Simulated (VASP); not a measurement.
# FeCo3 (Pm-3m) in VASP: further runs

FeCo3 is run at these levels: PBEsol; tasks: single point.

All numbers are computed with VASP 6.6.1; they aren't measurements. Logs are shortened: lines on timing, memory, paths and dates and some standing lists are left out, and cuts for length are marked.

## Step 1: The cell of the first run

The structure is cubic, space group Pm-3m (No. 221). Conventional cell: a = 3.536 Å, b = 3.536 Å, c = 3.536 Å, α = 90.00°, β = 90.00°, γ = 90.00°. Within 3.3 Å of Fe (site symmetry m-3m) lie 12 Co at 2.50 Å. Within 3.3 Å of Co (site symmetry 4/mmm) lie 4 Fe at 2.50 Å and 8 Co at 2.50 Å.

## Step 2: Single point, PBEsol, collinear spin, ferromagnetic start

The input, INCAR:

```
PREC = Accurate
ENCUT = 520
EDIFF = 1E-6
ISMEAR = 0
SIGMA = 0.1
LREAL = False
LASPH = True
NELM = 150
ALGO = Normal
ISIF = 2
LWAVE = False
LCHARG = False
ISPIN = 2
MAGMOM = 2.85 1.83 1.83 1.83
LORBIT = 11
LMAXMIX = 4
GGA = PS
NBANDS = 30
```

The input, KPOINTS:

```
Automatic mesh
0
Gamma
  10 10 10
```

The input, POSCAR:

```
FeCo3
1.0
    3.5357026200      0.0000000000      0.0000000000
    0.0000000000      3.5357026200      0.0000000000
    0.0000000000      0.0000000000      3.5357026200
Fe Co
1 3
Direct
    0.0000000000      0.0000000000      0.0000000000
    0.5000000000      0.5000000000      0.0000000000
    0.5000000000      0.0000000000      0.5000000000
    0.0000000000      0.5000000000      0.5000000000
```

Potentials or basis: VASP PAW PBE potentials, release 64 (Fe, Co).

Command:

```bash
cat potpaw_PBE.64/Fe/POTCAR potpaw_PBE.64/Co/POTCAR > POTCAR
mpirun -np 1 vasp_std > vasp.out
```

OUTCAR:

```text
PREC = Accurate
   ENCUT = 520
   EDIFF = 1E-6
   ISMEAR = 0
   LREAL = False
   LASPH = True
   NELM = 150
   ISIF = 2
   ISPIN = 2
   LORBIT = 11
   GGA = PS

 ion  position               nearest neighbor table
   1  0.000  0.000  0.000-   2 2.50   3 2.50   4 2.50   3 2.50   4 2.50   2 2.50   4 2.50   4 2.50
                             2 2.50   3 2.50   3 2.50   2 2.50
   2  0.500  0.500  0.000-   1 2.50   3 2.50   4 2.50   3 2.50   4 2.50   1 2.50   3 2.50   3 2.50
                             1 2.50   4 2.50   4 2.50   1 2.50
   3  0.500  0.000  0.500-   1 2.50   2 2.50   4 2.50   1 2.50   2 2.50   2 2.50   4 2.50   2 2.50
                             1 2.50   4 2.50   1 2.50   4 2.50
   4  0.000  0.500  0.500-   1 2.50   2 2.50   3 2.50   1 2.50   2 2.50   1 2.50   3 2.50   1 2.50
                             2 2.50   3 2.50   2 2.50   3 2.50

  LATTYP: Found a simple cubic cell.
 ALAT       =     3.5357026200

  Lattice vectors:

 A1 = (   3.5357026200,   0.0000000000,   0.0000000000)
 A2 = (   0.0000000000,   3.5357026200,   0.0000000000)
 A3 = (   0.0000000000,   0.0000000000,   3.5357026200)

Analysis of symmetry for initial positions (statically):
=====================================================================
 Subroutine PRICEL returns:
 Original cell was already a primitive cell.

 Routine SETGRP: Setting up the symmetry group for a
 simple cubic supercell.

 Subroutine GETGRP returns: Found 48 space group operations
 (whereof 48 operations were pure point group operations)
 out of a pool of 48 trial point group operations.

The static configuration has the point symmetry O_h .

Analysis of symmetry for dynamics (positions and initial velocities):
=====================================================================
 Subroutine PRICEL returns:
 Original cell was already a primitive cell.

 Routine SETGRP: Setting up the symmetry group for a
 simple cubic supercell.

 Subroutine GETGRP returns: Found 48 space group operations
 (whereof 48 operations were pure point group operations)
 out of a pool of 48 trial point group operations.

The dynamic configuration has the point symmetry O_h .

Analysis of structural, dynamic, and magnetic symmetry:
=====================================================================
 Subroutine PRICEL returns:
 Original cell was already a primitive cell.

 Routine SETGRP: Setting up the symmetry group for a
 simple cubic supercell.

 Subroutine GETGRP returns: Found 48 space group operations
[... 135 lines left out ...]
   IVDW    =     0    specifies the selected vdW correction
   LEPSILON=     F    determine dielectric tensor
   LRPA    =     F    only Hartree local field effects (RPA)
 spin polarized calculation
 Gauss-broadening in eV      SIGMA  =   0.10
  energy-cutoff  :      520.00
  volume of cell :       44.20
 maximum number of plane-waves:      1213
 NGX is ok and might be reduce to    28

 number of electron      34.9999991 magnetization       7.4326813

 Free energy of the ion-electron system (eV)
  ---------------------------------------------------
  ext. energy  EPLUGINS =         0.00000000
  ---------------------------------------------------
  free energy    TOTEN  =       -31.98763722 eV

  energy without entropy =      -31.96854840  energy(sigma->0) =      -31.97809281

 E-fermi :   8.8928     XC(G=0): -13.4573

 val. band max:        8.8910098579   @ k =   0.5000   0.3000   0.1000
 cond. band min:       8.8973369154   @ k =   0.5000   0.2000   0.0000
 fundamental gap:      0.0063270575
 Fermi energy:         8.8927761406

 spin component 1

 k-point     1 :       0.0000    0.0000    0.0000
  band No.  band energies     occupation
      1       0.0103      1.00000
      2       3.6565      1.00000
      3       3.6565      1.00000
      4       3.7927      1.00000
      5       4.3696      1.00000
      6       4.3696      1.00000
[... 757 lines left out ...]
     28      20.1007      0.00000
     29      22.9212      0.00000

 [... further k-points ...]

 spin component 2

 k-point     1 :       0.0000    0.0000    0.0000
  band No.  band energies     occupation
      1       0.1572      1.00000
      2       4.9985      1.00000
      3       5.0487      1.00000
      4       5.0487      1.00000
      5       5.7558      1.00000
      6       5.7558      1.00000
[... 757 lines left out ...]
     28      20.9083      0.00000
     29      23.4450      0.00000

 [... further k-points ...]

 [bands above 29 left out]

------------------------ aborting loop because EDIFF is reached ----------------------------------------

  FORCE on cell =-STRESS in cart. coord.  units (eV):
  Direction    XX          YY          ZZ          XY          YZ          ZX
  --------------------------------------------------------------------------------------
  -------------------------------------------------------------------------------------
  Total       -2.3434484     -2.3434484     -2.3434484      0.0000000      0.0000000     -0.0000000
  in kB      -84.9451891    -84.9451891    -84.9451891      0.0000000      0.0000000     -0.0000000
  external PRESSURE =     -84.9451891 kB  Pullay stress =       0.0000000 kB

 VOLUME and BASIS-vectors are now :
 -----------------------------------------------------------------------------
  energy-cutoff  :      520.00
  volume of cell :       44.20
      direct lattice vectors                 reciprocal lattice vectors
     3.535702620  0.000000000  0.000000000     0.282829216  0.000000000  0.000000000
     0.000000000  3.535702620  0.000000000     0.000000000  0.282829216  0.000000000
     0.000000000  0.000000000  3.535702620     0.000000000  0.000000000  0.282829216

 POSITION                                       TOTAL-FORCE (eV/Angst)
 -----------------------------------------------------------------------------------
      0.00000      0.00000      0.00000         0.000000      0.000000      0.000000
      1.76785      1.76785      0.00000         0.000000      0.000000      0.000000
      1.76785      0.00000      1.76785         0.000000      0.000000      0.000000
      0.00000      1.76785      1.76785         0.000000      0.000000      0.000000
 -----------------------------------------------------------------------------------
    total drift:                                0.000000      0.000000      0.000000

  FREE ENERGIE OF THE ION-ELECTRON SYSTEM (eV)
  ---------------------------------------------------
  free  energy   TOTEN  =       -31.9876372214 eV

  energy  without entropy=      -31.9685483954  energy(sigma->0) =      -31.97809281

 total charge

# of ion       s       p       d       tot
------------------------------------------
    1        0.488   0.533   6.208   7.229
    2        0.491   0.523   7.254   8.268
    3        0.491   0.523   7.254   8.268
    4        0.491   0.523   7.254   8.268
--------------------------------------------------
tot          1.960   2.103  27.969  32.032

 magnetization (x)

# of ion       s       p       d       tot
------------------------------------------
    1       -0.004  -0.034   2.622   2.584
    2       -0.017  -0.048   1.689   1.624
    3       -0.017  -0.048   1.689   1.624
    4       -0.017  -0.048   1.689   1.624
--------------------------------------------------
tot         -0.057  -0.179   7.690   7.454
```

stdout:

```text
POSCAR found type information on POSCAR FeCo
 POSCAR found :  2 types and       4 ions
 scaLAPACK will be used
 -----------------------------------------------------------------------------
|                                                                             |
|                                                                             |
|     You enforced a specific xc type in the INCAR file but a different       |
|     I HOPE YOU KNOW WHAT YOU ARE DOING!                                     |
|                                                                             |
 -----------------------------------------------------------------------------

 LDA part: xc-table for (Slater+PW92), standard interpolation
 POSCAR, INCAR and KPOINTS ok, starting setup
 FFT: planning ... GRIDC
 FFT: planning ... GRID_SOFT
 FFT: planning ... GRID
 WAVECAR not read
 entering main loop
```

Run time: 1.7 min. Hardware: 1 thread of Intel Xeon Platinum 8559C (Emerald Rapids), shared host; peak memory 0.24 GiB.

What came out:

```yaml
Free_energy: -31.9876 eV
Pressure: -8.5 GPa
Net_moment: 7.43 μB per cell
Site_moments: Fe +2.58; Co +1.62 μB
Valence_electrons_inside_the_program's_atomic_spheres: Fe 7.23; Co 8.27
```

Levels at points of the mesh, in eV from the Fermi level:
Spin up:
| k point | band 19 | band 20 | band 21 | band 22 | band 23 | band 24 |
| --- | --- | --- | --- | --- | --- | --- |
| (0.00, 0.00, 0.00) | -0.21 | -0.21 | -0.21 | 2.53 | 2.53 | 2.53 |
| (0.50, 0.00, 0.00) | -1.17 | -1.09 | -0.41 | -0.21 | 7.97 | 7.97 |
| (0.50, 0.50, 0.00) | -1.36 | -1.33 | 1.08 | 1.08 | 1.26 | 1.29 |
| (0.50, 0.50, 0.50) | -0.52 | -0.52 | -0.28 | -0.24 | -0.24 | -0.24 |
Spin down:
| k point | band 9 | band 10 | band 11 | band 12 | band 13 | band 14 | band 15 | band 16 | band 17 | band 18 |
| --- | --- | --- | --- | --- | --- | --- | --- | --- | --- | --- |
| (0.00, 0.00, 0.00) | -0.86 | -0.86 | 0.56 | 0.56 | 1.31 | 1.40 | 1.40 | 1.40 | 1.82 | 1.82 |
| (0.50, 0.00, 0.00) | -1.78 | -1.78 | -0.49 | -0.30 | -0.03 | -0.03 | 0.26 | 0.50 | 0.50 | 0.82 |
| (0.50, 0.50, 0.00) | -1.55 | -1.55 | -1.39 | -1.18 | -0.18 | -0.18 | -0.14 | 0.22 | 0.26 | 0.77 |
| (0.50, 0.50, 0.50) | -0.86 | -0.86 | -0.68 | -0.68 | -0.25 | -0.12 | -0.12 | -0.12 | 1.24 | 1.24 |

Caveat: the cell stands under tension; the PAW data sets were made with another functional, which shifts forces and pressure a little.

## Step 3: Single point, PBEsol, collinear spin, ferromagnetic start

The input, INCAR:

```
ALGO     = All            # electronic algorithm
EDIFF    = 1E-6           # SCF threshold, eV
ENCUT    = 540            # plane-wave cutoff, eV
GGA      = PS             # functional
GGA_COMPAT= F            
ISEARCH  = 1            
ISIF     = 2              # what is computed and relaxed
ISMEAR   = 0              # smearing method
ISPIN    = 2              # spin polarisation
KPAR     = 2            
LASPH    = T              # aspherical terms in the spheres
LCHARG   = T              # write CHGCAR
LMAXMIX  = 4              # l up to which the mixer works
LORBIT   = 11             # projections on sites
LREAL    = F              # projectors in reciprocal space
LVHAR    = T            
LWAVE    = F              # write WAVECAR
MAGMOM   = 2.85 1.83 1.83 1.83 # initial moments
NBANDS   = 30             # bands
NELM     = 300            # most SCF steps
PREC     = Accurate       # precision mode
SIGMA    = 0.1            # smearing width, eV
```

The input, KPOINTS:

```
k-points
0
Gamma
  2 2 2
```

POSCAR is that of step 2.

Potentials or basis: VASP PAW PBE potentials, release 64 (Fe, Co).

Command:

```bash
cat potpaw_PBE.64/Fe/POTCAR potpaw_PBE.64/Co/POTCAR > POTCAR
mpirun -np 4 vasp_std > vasp.out
```

Wall time 18 s (4 MPI ranks of Intel Xeon Platinum 8259CL at 2.50GHz (Skylake/Cascade Lake), shared host); peak memory 0.15 GiB.

It converged, with:

```
Free energy                                           : -31.4368 eV
Pressure                                              : -6.8 GPa
Net moment                                            : 7.74 μB per cell
Site moments                                          : Fe +2.79; Co +1.64 μB
Valence electrons inside the program's atomic spheres : Fe 7.18; Co 8.26
```

Levels at points of the mesh, in eV from the Fermi level:
Spin up:
```tsv
k point	band 18	band 19	band 20	band 21	band 22	band 23	band 24	band 25
(0.00, 0.00, 0.00)	-0.57	-0.56	-0.56	-0.56	2.51	2.51	2.51	9.53
(0.50, 0.00, 0.00)	-1.51	-1.23	-1.02	-0.56	-0.56	7.88	7.88	7.92
(0.50, 0.50, 0.00)	-1.65	-1.57	-1.53	1.04	1.04	1.06	1.12	11.66
(0.50, 0.50, 0.50)	-0.71	-0.71	-0.71	-0.27	-0.27	-0.27	-0.14	6.05
```
Spin down:
```
           k point  band 9  band 10  band 11  band 12  band 13  band 14  band 15  band 16  band 17  band 18
(0.00, 0.00, 0.00)   -0.85    -0.85     0.39     0.39     1.11     1.45     1.45     1.45     1.58     1.58
(0.50, 0.00, 0.00)   -1.78    -1.78    -0.63    -0.42     0.02     0.02     0.10     0.40     0.40     0.65
(0.50, 0.50, 0.00)   -1.61    -1.61    -1.50    -1.28    -0.32    -0.32    -0.31     0.24     0.33     0.51
(0.50, 0.50, 0.50)   -0.97    -0.97    -0.76    -0.76    -0.09    -0.07    -0.07    -0.07     1.19     1.19
```

Caveat: the k points lie up to 0.89 Å⁻¹ apart, too coarse for converged energies, forces and pressures; the PAW data sets were made with another functional, which shifts forces and pressure a little.
